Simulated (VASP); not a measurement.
# ZrTi15C16 (Im-3m) in VASP: single point with PBEsol

Aim: the single point of ZrTi15C16 with PBEsol.

All numbers are computed with VASP 6.6.1; they aren't measurements. Logs are shortened: lines on timing, memory, paths and dates and some standing lists are left out, and cuts for length are marked.

**1. The cell of the first run**

It takes space group Im-3m (No. 229, cubic). The conventional cell has a = 8.641 Å, b = 8.641 Å, c = 8.641 Å, α = 90.00°, β = 90.00°, γ = 90.00°. Within 2.9 Å of Zr (site symmetry m-3m) lie 6 C at 2.22 Å. Within 2.8 Å of Ti (site symmetry mm2) lie 6 C at 2.15 to 2.17 Å. Ti (site symmetry 4/mmm) has 6 C at 2.10 to 2.16 Å within 2.8 Å. Within 2.9 Å of C (site symmetry -3m) lie 6 Ti at 2.16 Å. C (site symmetry 4mm) has 5 Ti at 2.10 to 2.17 Å and 1 Zr at 2.22 Å within 2.8 Å. C (site symmetry -4m2) has 6 Ti at 2.15 to 2.16 Å within 2.8 Å.

**2. Single point, PBEsol**

Contents of INCAR:

```
PREC = Accurate
ENCUT = 520
EDIFF = 1E-6
ISMEAR = 0
SIGMA = 0.1
LREAL = Auto
LASPH = True
NELM = 60
ALGO = Normal
ISIF = 2
LWAVE = False
LCHARG = True
GGA = PS
LELF = True
LVHAR = True
NBANDS = 150
```

Contents of KPOINTS:

```
regular mesh
0
Gamma
  6 6 6
```

Contents of POSCAR:

```
ZrTi15C16
1.0
   -4.3204030423      4.3204030423     -4.3204030423
    4.3204030423      4.3204030423      4.3204030423
    4.3204030423     -4.3204030423     -4.3204030423
Zr Ti C
1 15 16
Direct
    0.2500000000      0.0000000000      0.7500000000
   -0.0014313707      0.2514313707      0.7500000000
    0.5014313707      0.0000000000      0.4985686293
    0.7500000000      0.5000000000      0.7500000000
    0.2500000000      0.2514313707      0.4985686293
    0.5014313707      0.7485686293      0.7500000000
   -0.0014313707      0.4971372586      0.4985686293
    0.7500000000      0.0000000000      0.2500000000
    0.5014313707      0.2514313707      0.2528627414
    0.7471372586      0.7485686293      0.4985686293
   -0.0014313707      0.0000000000      0.0014313707
    0.2500000000      0.5000000000      0.2500000000
   -0.0014313707      0.7485686293      0.2471372586
    0.7528627414      0.2514313707      0.0014313707
    0.5014313707      0.5028627414      0.0014313707
    0.2500000000      0.7485686293      0.0014313707
    0.2500000000      0.5000000000      0.7500000000
   -0.0067608991      0.7432391009      0.7500000000
    0.5000000000      0.5000000000      0.5000000000
    0.7500000000      0.0000000000      0.7500000000
    0.2500000000      0.7432391009      0.4932391009
    0.5067608991      0.2567608991      0.7500000000
   -0.0067608991      0.0000000000      0.4932391009
    0.7500000000      0.5000000000      0.2500000000
    0.5000000000      0.7500000000      0.2500000000
    0.7500000000      0.2500000000      0.5000000000
    0.0000000000      0.5000000000      0.0000000000
    0.2500000000      0.0000000000      0.2500000000
    0.0000000000      0.2500000000      0.2500000000
    0.7500000000      0.7500000000      0.0000000000
    0.5067608991      0.0000000000      0.0067608991
    0.2500000000      0.2567608991      0.0067608991
```

Potentials or basis: VASP PAW PBE potentials, release 64 (Zr_sv, Ti_sv, C).

Run with:

```sh
> cat potpaw_PBE.64/Zr_sv/POTCAR potpaw_PBE.64/Ti_sv/POTCAR potpaw_PBE.64/C/POTCAR > POTCAR
> mpirun -np 1 vasp_std > vasp.out
```

OUTCAR:

```text
PREC = Accurate
   ENCUT = 520
   EDIFF = 1E-6
   ISMEAR = 0
   LREAL = Auto
   LASPH = True
   NELM = 60
   ISIF = 2
   GGA = PS

 ion  position               nearest neighbor table
   1  0.250  0.000  0.750-  18 2.22  21 2.22  22 2.22  23 2.22  31 2.22  32 2.22   2 3.07   3 3.07
                             5 3.07   6 3.07  11 3.07  16 3.07  14 3.07  15 3.07   9 3.07  13 3.07
   2  0.999  0.251  0.750-  26 2.15  27 2.15  17 2.16  20 2.16  23 2.17  32 2.17   1 3.07
   3  0.501  0.000  0.499-  25 2.15  26 2.15  20 2.16  28 2.16  22 2.17  21 2.17   1 3.07
   4  0.750  0.500  0.750-  18 2.10  22 2.10  19 2.16  26 2.16  27 2.16  30 2.16
   5  0.250  0.251  0.499-  19 2.15  29 2.15  28 2.16  17 2.16  22 2.17  23 2.17   1 3.07
   6  0.501  0.749  0.750-  19 2.15  30 2.15  20 2.16  17 2.16  21 2.17  31 2.17   1 3.07
   7  0.999  0.497  0.499-  26 2.15  29 2.15  17 2.16  24 2.16  21 2.17  18 2.17   1 3.07
   8  0.750  0.000  0.250-  23 2.10  31 2.10  26 2.16  29 2.16  30 2.16  25 2.16
   9  0.501  0.251  0.253-  19 2.15  26 2.15  28 2.16  24 2.16  31 2.17  32 2.17   1 3.07
  10  0.747  0.749  0.499-  19 2.15  25 2.15  20 2.16  24 2.16  18 2.17  23 2.17   1 3.07
  11  0.999  0.000  0.001-  29 2.15  30 2.15  20 2.16  28 2.16  18 2.17  32 2.17   1 3.07
  12  0.250  0.500  0.250-  21 2.10  32 2.10  25 2.16  27 2.16  29 2.16  19 2.16
  13  0.999  0.749  0.247-  27 2.15  30 2.15  28 2.16  24 2.16  21 2.17  23 2.17   1 3.07
  14  0.753  0.251  0.001-  27 2.15  29 2.15  20 2.16  24 2.16  22 2.17  31 2.17   1 3.07
  15  0.501  0.503  0.001-  30 2.15  25 2.15  17 2.16  24 2.16  22 2.17  32 2.17   1 3.07
  16  0.250  0.749  0.001-  25 2.15  27 2.15  17 2.16  28 2.16  18 2.17  31 2.17   1 3.07
  17  0.250  0.500  0.750-   7 2.16  15 2.16   6 2.16   2 2.16   5 2.16  16 2.16
  18  0.993  0.743  0.750-   4 2.10  11 2.17  16 2.17   7 2.17  10 2.17   1 2.22
  19  0.500  0.500  0.500-  10 2.15   9 2.15   5 2.15   6 2.15   4 2.16  12 2.16
  20  0.750  0.000  0.750-  10 2.16  14 2.16   6 2.16   2 2.16  11 2.16   3 2.16
  21  0.250  0.743  0.493-  12 2.10   6 2.17   3 2.17   7 2.17  13 2.17   1 2.22
  22  0.507  0.257  0.750-   4 2.10   3 2.17   5 2.17  14 2.17  15 2.17   1 2.22
[... 8 lines left out ...]
  31  0.507  0.000  0.007-   8 2.10   6 2.17  16 2.17  14 2.17   9 2.17   1 2.22
  32  0.250  0.257  0.007-  12 2.10  11 2.17   2 2.17   9 2.17  15 2.17   1 2.22

  LATTYP: Found a body centered cubic cell.
 ALAT       =     8.6408060846

  Lattice vectors:

 A1 = (  -4.3204030423,   4.3204030423,  -4.3204030423)
 A2 = (   4.3204030423,   4.3204030423,   4.3204030423)
 A3 = (   4.3204030423,  -4.3204030423,  -4.3204030423)

Analysis of symmetry for initial positions (statically):
=====================================================================
 Subroutine PRICEL returns:
 Original cell was already a primitive cell.

 Routine SETGRP: Setting up the symmetry group for a
 body centered cubic supercell.

 Subroutine GETGRP returns: Found 48 space group operations
 (whereof  4 operations were pure point group operations)
 out of a pool of 48 trial point group operations.

The static configuration has the point symmetry C_2v.
 The point group associated with its full space group is O_h .

Analysis of symmetry for dynamics (positions and initial velocities):
=====================================================================
 Subroutine PRICEL returns:
 Original cell was already a primitive cell.

 Routine SETGRP: Setting up the symmetry group for a
 body centered cubic supercell.

 Subroutine GETGRP returns: Found 48 space group operations
 (whereof  4 operations were pure point group operations)
 out of a pool of 48 trial point group operations.

The dynamic configuration has the point symmetry C_2v.
 The point group associated with its full space group is O_h .

 Subroutine INISYM returns: Found 48 space group operations
 (whereof  4 operations are pure point group operations),
 and found     1 'primitive' translations

----------------------------------------------------------------------------------------

                                     Primitive cell

  volume of cell :     322.5765

  direct lattice vectors                    reciprocal lattice vectors
    -4.320403042  4.320403042 -4.320403042     0.000000000  0.115729944 -0.115729944
     4.320403042  4.320403042  4.320403042     0.115729944  0.115729944  0.000000000
     4.320403042 -4.320403042 -4.320403042     0.115729944  0.000000000 -0.115729944

  length of vectors
     7.483157578  7.483157578  7.483157578     0.163666856  0.163666856  0.163666856

  position of ions in fractional coordinates (direct lattice)
     0.250000000  0.000000000  0.750000000
     0.998568629  0.251431371  0.750000000
     0.501431371  0.000000000  0.498568629
     0.750000000  0.500000000  0.750000000
     0.250000000  0.251431371  0.498568629
     0.501431371  0.748568629  0.750000000
[... 24 lines left out ...]
     0.506760899  0.000000000  0.006760899
     0.250000000  0.256760899  0.006760899

  ion indices of the primitive-cell ions
   primitive index   ion index
                 1           1
                 2           2
                 3           3
                 4           4
                 5           5
                 6           6
[... 24 lines left out ...]
                31          31
                32          32

----------------------------------------------------------------------------------------

 KPOINTS: regular mesh

Automatic generation of k-mesh.
 Grid dimensions read from file:
 generate k-points for:    6    6    6

 Generating k-lattice:

  Cartesian coordinates                     Fractional coordinates (reciprocal lattice)
     0.000000000  0.019288324 -0.019288324     0.166666667  0.000000000  0.000000000
     0.019288324  0.019288324  0.000000000     0.000000000  0.166666667  0.000000000
     0.019288324  0.000000000 -0.019288324     0.000000000  0.000000000  0.166666667

  Length of vectors
     0.027277809  0.027277809  0.027277809

  Shift w.r.t. Gamma in fractional coordinates (k-lattice)
     0.000000000  0.000000000  0.000000000

 Subroutine IBZKPT returns following result:
 ===========================================

 Found     16 irreducible k-points:

 Following reciprocal coordinates:
            Coordinates               Weight
  0.000000  0.000000  0.000000      1.000000
  0.166667  0.000000  0.000000     12.000000
  0.333333  0.000000  0.000000     12.000000
  0.500000  0.000000  0.000000      6.000000
  0.166667  0.166667  0.000000     24.000000
  0.333333  0.166667 -0.000000     48.000000
[... 8 lines left out ...]
  0.500000  0.500000  0.333333     12.000000
  0.500000  0.500000  0.500000      1.000000
   k-points           NKPTS =     16   k-points in BZ     NKDIM =     16   number of bands    NBANDS=    150
   number of dos      NEDOS =    301   number of ions     NIONS =     32
   total plane-waves  NPLWV = 175616
   dimension x,y,z NGX =    56 NGY =   56 NGZ =   56
   dimension x,y,z NGXF=   112 NGYF=  112 NGZF=  112
   ions per type =               1  15  16
   NGX,Y,Z   is equivalent  to a cutoff of  12.44, 12.44, 12.44 a.u.
   NGXF,Y,Z  is equivalent  to a cutoff of  24.88, 24.88, 24.88 a.u.
 SYSTEM =  unknown system
   PREC   = accura    normal or accurate (medium, high low for compatibility)
   ISTART =      0    job   : 0-new  1-cont  2-samecut
   ICHARG =      2    charge: 1-file 2-atom 10-const
   ISPIN  =      1    spin polarized calculation?
   LNONCOLLINEAR =      F non collinear calculations
   LSORBIT =      F    spin-orbit coupling
   LASPH  =      T    aspherical Exc in radial PAW
   ENCUT  =  520.0 eV  38.22 Ry    6.18 a.u.  13.91 13.91 13.91*2*pi/ulx,y,z
   NELM   =     60;   NELMIN=  2; NELMDL= -5     # of ELM steps
   EDIFF  = 0.1E-05   stopping-criterion for ELM
   LREAL  =      T    real-space projection
   EDIFFG = 0.1E-04   stopping-criterion for IOM
   NSW    =      0    number of steps for IOM
   IBRION =     -1    ionic relax: 0-MD 1-quasi-New 2-CG
   NFREE  =      0    steps in history (QN), initial steepest desc. (CG)
   ISIF   =      2    stress and relaxation
   ISYM   =      2    0-nonsym 1-usesym 2-fastsym
   POTIM  = 0.5000    time-step for ionic-motion
   TEBEG  =    0.0;   TEEND  =   0.0 temperature during run
   PSTRESS=    0.0 pullay stress
   NELECT =     256.0000    total number of electrons
   NUPDOWN=      -1.0000    fix difference up-down
   EMIN   =  10.00;   EMAX   =-10.00  energy-range for DOS
   EFERMI =   0.00;   METHOD = LEGACY
   ISMEAR =     0;   SIGMA  =   0.10  broadening in eV -4-tet -1-fermi 0-gaus
   EFERMI_NEDOS =   21; number of points for ismear=-14 and -15
   IALGO  =     38    algorithm
   IMIX   =      4    mixing-type and parameters
     AMIX     =   0.40;   BMIX     =  1.00
     AMIX_MAG =   1.60;   BMIX_MAG =  1.00
  volume/ion in A,a.u.               =      10.08        68.03
  Fermi-wavevector in a.u.,A,eV,Ry     =   1.515691  2.864240 31.256909  2.297318
  Thomas-Fermi vector in A             =   2.625181
   LORBIT       =      0    0 simple, 1 ext, 2 COOP (PROOUT), +10 PAW based schemes
   GGA     = PS    functional components
   LHFCALC =     F    Hartree Fock is set to
   AEXX    =    0.0000 exact exchange contribution
   IVDW    =     0    specifies the selected vdW correction
   LEPSILON=     F    determine dielectric tensor
   LRPA    =     F    only Hartree local field effects (RPA)
 non-spin polarized calculation
 Gauss-broadening in eV      SIGMA  =   0.10
  energy-cutoff  :      520.00
  volume of cell :      322.58
 maximum number of plane-waves:      8730
   NGX = 27   NGY = 27   NGZ = 27

 number of electron     256.0000013 magnetization

 Free energy of the ion-electron system (eV)
  ---------------------------------------------------
  ext. energy  EPLUGINS =         0.00000000
  ---------------------------------------------------
  free energy    TOTEN  =      -317.00769032 eV

  energy without entropy =     -316.98451473  energy(sigma->0) =     -316.99610253

 E-fermi :   9.6111     XC(G=0): -12.9439

 val. band max:        9.5684459282   @ k =   0.5000   0.5000   0.3333
 cond. band min:       9.6288997433   @ k =  -0.3333   0.3333   0.1667
 fundamental gap:      0.0604538151
 Fermi energy:         9.6110545098

 k-point     1 :       0.0000    0.0000    0.0000
  band No.  band energies     occupation
      1     -46.6742      2.00000
      2     -46.6128      2.00000
      3     -46.6128      2.00000
      4     -46.6128      2.00000
      5     -46.6111      2.00000
      6     -46.6111      2.00000
[... 132 lines left out ...]
    139      11.7360      0.00000
    140      11.7360      0.00000

 k-point     2 :       0.1667    0.0000    0.0000
  band No.  band energies     occupation
      1     -46.6711      2.00000
      2     -46.6223      2.00000
      3     -46.6185      2.00000
      4     -46.6167      2.00000
      5     -46.6125      2.00000
      6     -46.6113      2.00000
[... 2134 lines left out ...]
    139      12.0807      0.00000
    140      12.0808      0.00000
 [bands above 140 left out]

------------------------ aborting loop because EDIFF is reached ----------------------------------------

  FORCE on cell =-STRESS in cart. coord.  units (eV):
  Direction    XX          YY          ZZ          XY          YZ          ZX
  --------------------------------------------------------------------------------------
  -------------------------------------------------------------------------------------
  Total        0.8332664      0.8332664      0.8332664      0.0000000      0.0000000     -0.0000000
  in kB        4.1386785      4.1386785      4.1386785      0.0000000      0.0000000     -0.0000000
  external PRESSURE =       4.1386785 kB  Pullay stress =       0.0000000 kB

 VOLUME and BASIS-vectors are now :
 -----------------------------------------------------------------------------
  energy-cutoff  :      520.00
  volume of cell :      322.58
      direct lattice vectors                 reciprocal lattice vectors
    -4.320403042  4.320403042 -4.320403042     0.000000000  0.115729944 -0.115729944
     4.320403042  4.320403042  4.320403042     0.115729944  0.115729944  0.000000000
     4.320403042 -4.320403042 -4.320403042     0.115729944  0.000000000 -0.115729944

 POSITION                                       TOTAL-FORCE (eV/Angst)
 -----------------------------------------------------------------------------------
      2.16020     -2.16020     -4.32040         0.000000     -0.000000      0.000000
      0.01237      2.16020     -6.46824        -0.000135     -0.000000     -0.000135
     -0.01237      0.01237     -4.32040         0.000135     -0.000135      0.000000
      2.16020      2.16020     -4.32040         0.000000     -0.000000      0.000000
      2.16020      0.01237     -2.14783         0.000000     -0.000135     -0.000135
      4.30803      2.16020     -2.17257         0.000135     -0.000000      0.000135
[... 24 lines left out ...]
     -2.16020      2.16020     -2.21862         0.000000     -0.000000     -0.002057
      0.05842      2.16020     -0.00000         0.002057     -0.000000      0.000000
 -----------------------------------------------------------------------------------
    total drift:                               -0.000000      0.000000      0.000000

  FREE ENERGIE OF THE ION-ELECTRON SYSTEM (eV)
  ---------------------------------------------------
  free  energy   TOTEN  =      -317.0076903193 eV

  energy  without entropy=     -316.9845147350  energy(sigma->0) =     -316.99610253
```

Wall time 67 min (1 thread of Intel Xeon 8259CL, shared host); peak memory 0.74 GiB.

What came out:

- Free energy: -317.0077 eV
- Pressure: 0.4 GPa
- Band gap on the k mesh: zero (bands 128 and 129 overlap by 0.62 eV)

Forces on the atoms (eV/Å):
```
Zr   0.000  0.000  0.000
Ti   0.000  0.000  0.000
Ti   0.000  0.000  0.000
Ti   0.000  0.000  0.000
Ti   0.000  0.000  0.000
Ti   0.000  0.000  0.000
Ti   0.000  0.000  0.000
Ti   0.000  0.000  0.000
Ti   0.000  0.000  0.000
Ti   0.000  0.000  0.000
Ti   0.000  0.000  0.000
Ti   0.000  0.000  0.000
Ti   0.000  0.000  0.000
Ti   0.000  0.000  0.000
Ti   0.000  0.000  0.000
Ti   0.000  0.000  0.000
C    0.000  0.000  0.000
C    0.000 -0.002  0.000
C    0.000  0.000  0.000
C    0.000  0.000  0.000
C   -0.002  0.000  0.000
C    0.000  0.002  0.000
C    0.000  0.000  0.002
C    0.000  0.000  0.000
C    0.000  0.000  0.000
C    0.000  0.000  0.000
C    0.000  0.000  0.000
C    0.000  0.000  0.000
C    0.000  0.000  0.000
C    0.000  0.000  0.000
C    0.000  0.000 -0.002
C    0.002  0.000  0.000
```

Caveat: the PAW data sets were made with another functional, which shifts forces and pressure a little.

The gap in the log of VASP goes by the Fermi energy; the results here count the filled bands.